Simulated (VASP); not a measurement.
## TiCo3: single point with PBEsol

Crystal: TiCo3.

```
Ti Co
1.0
     3.57100    0.00000    0.00000
     0.00000    3.57100    0.00000
     0.00000    0.00000    3.57100
Ti Co
1 3
Direct
  0.00000 0.00000 0.00000
  0.00000 0.50000 0.50000
  0.50000 0.00000 0.50000
  0.50000 0.50000 0.00000
```

```json
{
  "Program": "VASP 6.6.1",
  "Task": "single point",
  "Functional": "PBEsol",
  "Potentials or basis": "VASP PAW PBE potentials, release 64 (Ti_sv, Co)",
  "Cutoff": "520 eV",
  "k mesh": "10 × 10 × 10",
  "Occupations": "fermi-dirac, width 0.05 eV",
  "Spin": "collinear spin, ferrimagnetic start",
  "Starting moments": "[-0.412, 1.211, 1.211, 1.21] μB",
  "Fixed moment": "3.22 μB"
}
```

The pressure is -2.0 GPa. The net moment is 3.22 μB per cell, the site moments are Ti -0.28; Co +1.17 μB and the valence electrons inside the program's atomic spheres are Ti 10.44; Co 8.35.

Wall time 2.6 min on 1 thread of Intel(R) Xeon(R) 6975P-C (Granite Rapids) (shared host), peak memory 0.36 GiB.

Caveat: the PAW data sets were made with another functional, which shifts forces and pressure a little; the total moment is fixed, so each spin has its own Fermi level and the state may be an excited one.
